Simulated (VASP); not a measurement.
# AlGa3N4 (Cm) in VASP: notebook

The runs below take AlGa3N4 through single point, with PBEsol.

All numbers are computed with VASP 6.6.1; they aren't measurements. Logs are shortened: lines on timing, memory, paths and dates and some standing lists are left out, and cuts for length are marked.

### Step 1. The cell of the first run

It takes space group Cm (No. 8, monoclinic). Conventional cell: a = 6.318 Å, b = 6.318 Å, c = 4.468 Å, α = 90.00°, β = 90.00°, γ = 90.00°. Al (site symmetry m) has 4 N at 1.90 Å within 2.5 Å. Ga (site symmetry 1) has 4 N at 1.91 to 1.99 Å within 2.5 Å. Ga (site symmetry m) has 4 N at 1.87 to 2.03 Å within 2.5 Å. N (site symmetry m) has 3 Ga at 1.87 to 1.99 Å and 1 Al at 1.90 Å within 2.5 Å. N (site symmetry 1) has 1 Al at 1.90 Å and 3 Ga at 1.91 to 1.99 Å within 2.5 Å. Within 2.5 Å of N (site symmetry m) lie 1 Al at 1.90 Å and 3 Ga at 1.91 to 2.03 Å.

### Step 2. Single point, PBEsol (atoms displaced along a vibrational mode)

INCAR

```
SYSTEM = AlGa3N4
  PREC = Accurate
  ENCUT = 520
  EDIFF = 1E-6
  ISMEAR = 0
  SIGMA = 0.05
  LREAL = .False.
  LASPH = .True.
  NELM = 80
  ALGO = Normal
  ISIF = 2
  LWAVE = .False.
  LCHARG = .False.
  GGA = PS
  NBANDS = 41
```

KPOINTS

```
regular mesh
0
Gamma
  6 6 6
  0 0 0
```

POSCAR

```
AlGa3N4
1.0
    4.4676279205      0.0000000000      0.0000000000
    0.0000000000      4.4676279205      0.0000000000
    0.0000000000      0.0000000000      4.4676279205
Al Ga N
1 3 4
Direct
    0.0000000000      0.0000000000      0.0000000000
    0.4982974870      0.5000000000      0.0000000000
    0.5017025130      0.0000000000      0.4982974870
    0.0000000000      0.5000000000      0.5017025130
    0.7481774806      0.7687378018      0.2518225194
    0.7618843614      0.2449690790      0.7481774806
    0.2381156386      0.7413240402      0.7618843614
    0.2518225194      0.2449690790      0.2381156386
```

Potentials or basis: VASP PAW PBE potentials, release 64 (Al, Ga_d, N).

Run with:

```bash
cat potpaw_PBE.64/Al/POTCAR potpaw_PBE.64/Ga_d/POTCAR potpaw_PBE.64/N/POTCAR > POTCAR
mpirun -np 1 vasp_std > vasp.out
```

OUTCAR:

```text
SYSTEM = AlGa3N4
   PREC = Accurate
   ENCUT = 520
   EDIFF = 1E-6
   ISMEAR = 0
   LREAL = .False.
   LASPH = .True.
   NELM = 80
   ISIF = 2
   GGA = PS

 ion  position               nearest neighbor table
   1  0.000  0.000  0.000-   6 1.90   8 1.90   5 1.90   7 1.90
   2  0.498  0.500  0.000-   8 1.91   7 1.91   6 1.99   5 1.99
   3  0.502  0.000  0.498-   5 1.87   6 1.95   8 1.95   7 2.03
   4  0.000  0.500  0.502-   6 1.91   7 1.91   8 1.99   5 1.99
   5  0.748  0.769  0.252-   3 1.87   1 1.90   2 1.99   4 1.99
   6  0.762  0.245  0.748-   1 1.90   4 1.91   3 1.95   2 1.99
   7  0.238  0.741  0.762-   1 1.90   2 1.91   4 1.91   3 2.03
   8  0.252  0.245  0.238-   1 1.90   2 1.91   3 1.95   4 1.99

  LATTYP: Found a simple cubic cell.
 ALAT       =     4.4676279205

  Lattice vectors:

 A1 = (   4.4676279205,   0.0000000000,   0.0000000000)
 A2 = (   0.0000000000,   4.4676279205,   0.0000000000)
 A3 = (   0.0000000000,   0.0000000000,   4.4676279205)

Analysis of symmetry for initial positions (statically):
=====================================================================
 Subroutine PRICEL returns:
 Original cell was already a primitive cell.

 Routine SETGRP: Setting up the symmetry group for a
 simple cubic supercell.

 Subroutine GETGRP returns: Found  2 space group operations
 (whereof  2 operations were pure point group operations)
 out of a pool of 48 trial point group operations.

The static configuration has the point symmetry C_1h.

Analysis of symmetry for dynamics (positions and initial velocities):
=====================================================================
 Subroutine PRICEL returns:
 Original cell was already a primitive cell.

 Routine SETGRP: Setting up the symmetry group for a
 simple cubic supercell.

 Subroutine GETGRP returns: Found  2 space group operations
 (whereof  2 operations were pure point group operations)
 out of a pool of 48 trial point group operations.

The dynamic configuration has the point symmetry C_1h.

 Subroutine INISYM returns: Found  2 space group operations
 (whereof  2 operations are pure point group operations),
 and found     1 'primitive' translations

----------------------------------------------------------------------------------------

                                     Primitive cell

  volume of cell :      89.1725

  direct lattice vectors                    reciprocal lattice vectors
     4.467627921  0.000000000  0.000000000     0.223832427  0.000000000  0.000000000
     0.000000000  4.467627921  0.000000000     0.000000000  0.223832427  0.000000000
     0.000000000  0.000000000  4.467627921     0.000000000  0.000000000  0.223832427

  length of vectors
     4.467627921  4.467627921  4.467627921     0.223832427  0.223832427  0.223832427

  position of ions in fractional coordinates (direct lattice)
     0.000000000  0.000000000  0.000000000
     0.498297487  0.500000000  0.000000000
     0.501702513  0.000000000  0.498297487
     0.000000000  0.500000000  0.501702513
     0.748177481  0.768737802  0.251822519
     0.761884361  0.244969079  0.748177481
     0.238115639  0.741324040  0.761884361
     0.251822519  0.244969079  0.238115639

  ion indices of the primitive-cell ions
   primitive index   ion index
                 1           1
                 2           2
                 3           3
                 4           4
                 5           5
                 6           6
                 7           7
                 8           8

----------------------------------------------------------------------------------------

 KPOINTS: regular mesh

Automatic generation of k-mesh.
 Grid dimensions read from file:
 generate k-points for:    6    6    6

 Generating k-lattice:

  Cartesian coordinates                     Fractional coordinates (reciprocal lattice)
     0.037305404  0.000000000  0.000000000     0.166666667  0.000000000  0.000000000
     0.000000000  0.037305404  0.000000000     0.000000000  0.166666667  0.000000000
     0.000000000  0.000000000  0.037305404     0.000000000  0.000000000  0.166666667

  Length of vectors
     0.037305404  0.037305404  0.037305404

  Shift w.r.t. Gamma in fractional coordinates (k-lattice)
     0.000000000  0.000000000  0.000000000

 Subroutine IBZKPT returns following result:
 ===========================================

 Found     68 irreducible k-points:

 Following reciprocal coordinates:
            Coordinates               Weight
  0.000000  0.000000  0.000000      1.000000
  0.166667  0.000000  0.000000      4.000000
  0.000000  0.166667  0.000000      2.000000
  0.333333  0.000000  0.000000      4.000000
  0.000000  0.333333  0.000000      2.000000
  0.500000  0.000000  0.000000      2.000000
[... 16 lines left out ...]
  0.333333  0.000000  0.333333      2.000000
 -0.333333  0.000000  0.333333      2.000000
 [... further k-points ...]
   k-points           NKPTS =     68   k-points in BZ     NKDIM =     68   number of bands    NBANDS=     41
   number of dos      NEDOS =    301   number of ions     NIONS =      8
   total plane-waves  NPLWV =  46656
   dimension x,y,z NGX =    36 NGY =   36 NGZ =   36
   dimension x,y,z NGXF=    72 NGYF=   72 NGZF=   72
   ions per type =               1   3   4
   NGX,Y,Z   is equivalent  to a cutoff of  13.40, 13.40, 13.40 a.u.
   NGXF,Y,Z  is equivalent  to a cutoff of  26.79, 26.79, 26.79 a.u.
 SYSTEM =  AlGa3N4
   PREC   = accura    normal or accurate (medium, high low for compatibility)
   ISTART =      0    job   : 0-new  1-cont  2-samecut
   ICHARG =      2    charge: 1-file 2-atom 10-const
   ISPIN  =      1    spin polarized calculation?
   LNONCOLLINEAR =      F non collinear calculations
   LSORBIT =      F    spin-orbit coupling
   LASPH  =      T    aspherical Exc in radial PAW
   ENCUT  =  520.0 eV  38.22 Ry    6.18 a.u.   8.31  8.31  8.31*2*pi/ulx,y,z
   NELM   =     80;   NELMIN=  2; NELMDL= -5     # of ELM steps
   EDIFF  = 0.1E-05   stopping-criterion for ELM
   LREAL  =      F    real-space projection
   EDIFFG = 0.1E-04   stopping-criterion for IOM
   NSW    =      0    number of steps for IOM
   IBRION =     -1    ionic relax: 0-MD 1-quasi-New 2-CG
   NFREE  =      0    steps in history (QN), initial steepest desc. (CG)
   ISIF   =      2    stress and relaxation
   ISYM   =      2    0-nonsym 1-usesym 2-fastsym
   POTIM  = 0.5000    time-step for ionic-motion
   TEBEG  =    0.0;   TEEND  =   0.0 temperature during run
   PSTRESS=    0.0 pullay stress
   NELECT =      62.0000    total number of electrons
   NUPDOWN=      -1.0000    fix difference up-down
   EMIN   =  10.00;   EMAX   =-10.00  energy-range for DOS
   EFERMI =   0.00;   METHOD = LEGACY
   ISMEAR =     0;   SIGMA  =   0.05  broadening in eV -4-tet -1-fermi 0-gaus
   EFERMI_NEDOS =   21; number of points for ismear=-14 and -15
   IALGO  =     38    algorithm
   IMIX   =      4    mixing-type and parameters
     AMIX     =   0.40;   BMIX     =  1.00
     AMIX_MAG =   1.60;   BMIX_MAG =  1.00
  volume/ion in A,a.u.               =      11.15        75.22
  Fermi-wavevector in a.u.,A,eV,Ry     =   1.450313  2.740694 28.618599  2.103408
  Thomas-Fermi vector in A             =   2.567939
   LORBIT       =      0    0 simple, 1 ext, 2 COOP (PROOUT), +10 PAW based schemes
   GGA     = PS    functional components
   LHFCALC =     F    Hartree Fock is set to
   AEXX    =    0.0000 exact exchange contribution
   IVDW    =     0    specifies the selected vdW correction
   LEPSILON=     F    determine dielectric tensor
   LRPA    =     F    only Hartree local field effects (RPA)
 non-spin polarized calculation
 Gauss-broadening in eV      SIGMA  =   0.05
  energy-cutoff  :      520.00
  volume of cell :       89.17
 maximum number of plane-waves:      2469
 NGX is ok and might be reduce to    36

 number of electron      61.9999971 magnetization

 Free energy of the ion-electron system (eV)
  ---------------------------------------------------
  ext. energy  EPLUGINS =         0.00000000
  ---------------------------------------------------
  free energy    TOTEN  =       -54.82118013 eV

  energy without entropy =      -54.82118013  energy(sigma->0) =      -54.82118013

 E-fermi :   5.5481     XC(G=0): -11.7427

 val. band max:        5.3212224527   @ k =   0.0000   0.0000   0.0000
 cond. band min:       7.6112839695   @ k =   0.0000   0.0000   0.0000
 fundamental gap:      2.2900615167
 Fermi energy:         5.5480540142

 k-point     1 :       0.0000    0.0000    0.0000
  band No.  band energies     occupation
      1     -10.3853      2.00000
      2      -9.1024      2.00000
      3      -9.0922      2.00000
      4      -9.0813      2.00000
      5      -7.8025      2.00000
      6      -7.7862      2.00000
[... 33 lines left out ...]
     40      15.9905      0.00000
     41      16.0330      0.00000

 k-point     2 :       0.1667    0.0000    0.0000
  band No.  band energies     occupation
      1     -10.2724      2.00000
      2      -9.1330      2.00000
      3      -9.0943      2.00000
      4      -9.0905      2.00000
      5      -7.7988      2.00000
      6      -7.7808      2.00000
[... 33 lines left out ...]
     40      16.1326      0.00000
     41      16.2492      0.00000

 k-point     3 :       0.0000    0.1667    0.0000
  band No.  band energies     occupation
      1     -10.2724      2.00000
      2      -9.1310      2.00000
      3      -9.1037      2.00000
      4      -9.0829      2.00000
      5      -7.7989      2.00000
      6      -7.7828      2.00000
[... 875 lines left out ...]
      2      -9.2382      2.00000
      3      -9.2120      2.00000
      4      -9.1296      2.00000
      5      -7.7803      2.00000
      6      -7.7640      2.00000
[... 33 lines left out ...]
     40      15.0449      0.00000
     41      15.3085      0.00000

 k-point    24 :      -0.3333    0.0000    0.3333
  band No.  band energies     occupation
      1      -9.6811      2.00000
      2      -9.2563      2.00000
      3      -9.1923      2.00000
      4      -9.1315      2.00000
      5      -7.7828      2.00000
      6      -7.7727      2.00000
[... 33 lines left out ...]
     40      14.9910      0.00000
     41      15.2348      0.00000

 [... further k-points ...]

------------------------ aborting loop because EDIFF is reached ----------------------------------------

  FORCE on cell =-STRESS in cart. coord.  units (eV):
  Direction    XX          YY          ZZ          XY          YZ          ZX
  --------------------------------------------------------------------------------------
  -------------------------------------------------------------------------------------
  Total        0.2568967      0.2282964      0.2568967     -0.0144693      0.0144689     -0.1308822
  in kB        4.6157053      4.1018386      4.6157053     -0.2599723      0.2599660     -2.3515816
  external PRESSURE =       4.4444164 kB  Pullay stress =       0.0000000 kB

 VOLUME and BASIS-vectors are now :
 -----------------------------------------------------------------------------
  energy-cutoff  :      520.00
  volume of cell :       89.17
      direct lattice vectors                 reciprocal lattice vectors
     4.467627921  0.000000000  0.000000000     0.223832427  0.000000000  0.000000000
     0.000000000  4.467627921  0.000000000     0.000000000  0.223832427  0.000000000
     0.000000000  0.000000000  4.467627921     0.000000000  0.000000000  0.223832427

 POSITION                                       TOTAL-FORCE (eV/Angst)
 -----------------------------------------------------------------------------------
      0.00000      0.00000      0.00000        -0.000301     -0.004440      0.000301
      2.22621      2.23381      0.00000         0.679336      0.020587     -0.002221
      2.24142      0.00000      2.22621        -0.701285      0.193715      0.701285
      0.00000      2.23381      2.24142         0.002221      0.020587     -0.679336
      3.34258      3.43443      1.12505         0.686023     -1.174018     -0.686023
      3.40382      1.09443      3.34258        -0.560335     -0.056369      0.549418
      1.06381      3.31196      3.40382         0.443759      1.056307     -0.443759
      1.12505      1.09443      1.06381        -0.549418     -0.056369      0.560335
 -----------------------------------------------------------------------------------
    total drift:                                0.000017      0.000002     -0.000016

  FREE ENERGIE OF THE ION-ELECTRON SYSTEM (eV)
  ---------------------------------------------------
  free  energy   TOTEN  =       -54.8211801319 eV

  energy  without entropy=      -54.8211801319  energy(sigma->0) =      -54.82118013
```

It took 4.7 min on 1 thread of Intel Xeon 8481C, shared host; peak memory 0.33 GiB.

What came out:

```yaml
Free_energy: -54.8212 eV
Pressure: 0.4 GPa
Largest_force: 1.523 eV/Å
Band_gap_on_the_k_mesh: 2.29 eV
```

Forces in eV/Å, atoms in the order of the input:
```
Al   0.000 -0.004  0.000
Ga   0.679  0.021 -0.002
Ga  -0.701  0.194  0.701
Ga   0.002  0.021 -0.679
N    0.686 -1.174 -0.686
N   -0.560 -0.056  0.549
N    0.444  1.056 -0.444
N   -0.549 -0.056  0.560
```

Stress tensor (GPa, compression positive):
```
 0.46 -0.03 -0.24
-0.03  0.41  0.03
-0.24  0.03  0.46
```

Levels at points of the mesh, in eV from the valence-band top:
| k point | band 27 | band 28 | band 29 | band 30 | band 31 | band 32 | band 33 | band 34 | band 35 | band 36 |
| --- | --- | --- | --- | --- | --- | --- | --- | --- | --- | --- |
| (0.00, 0.00, 0.00) | -2.44 | -2.43 | -0.02 | 0.00 | 0.00 | 2.29 | 3.32 | 3.32 | 3.35 | 6.45 |
| (0.50, 0.00, 0.00) | -2.82 | -1.50 | -1.49 | -1.19 | -1.19 | 4.81 | 4.91 | 6.11 | 6.12 | 7.60 |
| (0.00, 0.50, 0.00) | -2.84 | -1.49 | -1.49 | -1.21 | -1.20 | 4.82 | 4.91 | 6.08 | 6.09 | 7.63 |
| (0.50, 0.50, 0.00) | -2.99 | -1.02 | -0.96 | -0.90 | -0.61 | 6.59 | 6.62 | 6.64 | 7.27 | 7.29 |
| (0.50, 0.00, 0.50) | -2.93 | -1.06 | -0.94 | -0.89 | -0.61 | 6.59 | 6.74 | 6.79 | 7.25 | 7.34 |
| (0.50, 0.50, 0.50) | -0.82 | -0.77 | -0.70 | -0.66 | -0.61 | 4.90 | 4.91 | 4.93 | 6.19 | 8.80 |

Caveat: the cell differs from its parent crystal (atoms displaced along a vibrational mode); the PAW data sets were made with another functional, which shifts forces and pressure a little.

### Step 3. Single point, PBEsol (atoms displaced along a vibrational mode)

Edit INCAR of step 2 so:

```diff
@@ -3,3 +3,3 @@
   ENCUT = 520
-  EDIFF = 1E-6
+  EDIFF = 1E-7
   ISMEAR = 0
```

KPOINTS

```
Automatic mesh
0
Gamma
  6 6 6
  0 0 0
```

POSCAR

```
AlGa3N4
1.0
    4.4676279205      0.0000000000      0.0000000000
    0.0000000000      4.4676279205      0.0000000000
    0.0000000000      0.0000000000      4.4676279205
Al Ga N
1 3 4
Direct
    0.0000000000      0.0000000000      0.0000000000
    0.4994324957      0.5000000000      0.0000000000
    0.5005675043      0.0000000000      0.4994324957
    0.0000000000      0.5000000000      0.5005675043
    0.7527464409      0.7595998813      0.2472535591
    0.7573154011      0.2449690790      0.7527464409
    0.2426845989      0.7504619607      0.7573154011
    0.2472535591      0.2449690790      0.2426845989
```

Potentials or basis: VASP PAW PBE potentials, release 64 (Al, Ga_d, N).

Run with:

```bash
cat potpaw_PBE.64/Al/POTCAR potpaw_PBE.64/Ga_d/POTCAR potpaw_PBE.64/N/POTCAR > POTCAR
mpirun -np 1 vasp_std > vasp.out
```

Run time: 4.8 min. Hardware: 1 thread of Intel Xeon 8481C, shared host; peak memory 0.33 GiB.

It converged, with:

```
Free energy            : -54.9514 eV
Pressure               : -0.1 GPa
Largest force          : 0.468 eV/Å
Band gap on the k mesh : 2.31 eV
```

Forces in eV/Å, atoms in the order of the input:
```
Al   0.000 -0.001  0.000
Ga   0.225  0.002  0.000
Ga  -0.226  0.021  0.226
Ga   0.000  0.002 -0.225
N    0.193 -0.379 -0.193
N   -0.189 -0.002  0.179
N    0.176  0.358 -0.176
N   -0.179 -0.002  0.189
```

Levels at points of the mesh, in eV from the valence-band top:
```tsv
k point	band 28	band 29	band 30	band 31	band 32	band 33	band 34	band 35
(0.00, 0.00, 0.00)	-2.46	0.00	0.00	0.00	2.31	3.33	3.33	3.34
(0.50, 0.00, 0.00)	-1.49	-1.49	-1.20	-1.20	4.84	4.94	6.14	6.14
(0.00, 0.50, 0.00)	-1.49	-1.49	-1.20	-1.20	4.84	4.94	6.14	6.14
(0.50, 0.50, 0.00)	-0.99	-0.94	-0.93	-0.63	6.66	6.80	6.81	7.27
(0.50, 0.00, 0.50)	-1.00	-0.94	-0.93	-0.63	6.66	6.82	6.83	7.27
(0.50, 0.50, 0.50)	-0.76	-0.69	-0.68	-0.67	4.93	4.93	4.93	6.19
```

Caveat: the cell differs from its parent crystal (atoms displaced along a vibrational mode); the PAW data sets were made with another functional, which shifts forces and pressure a little.
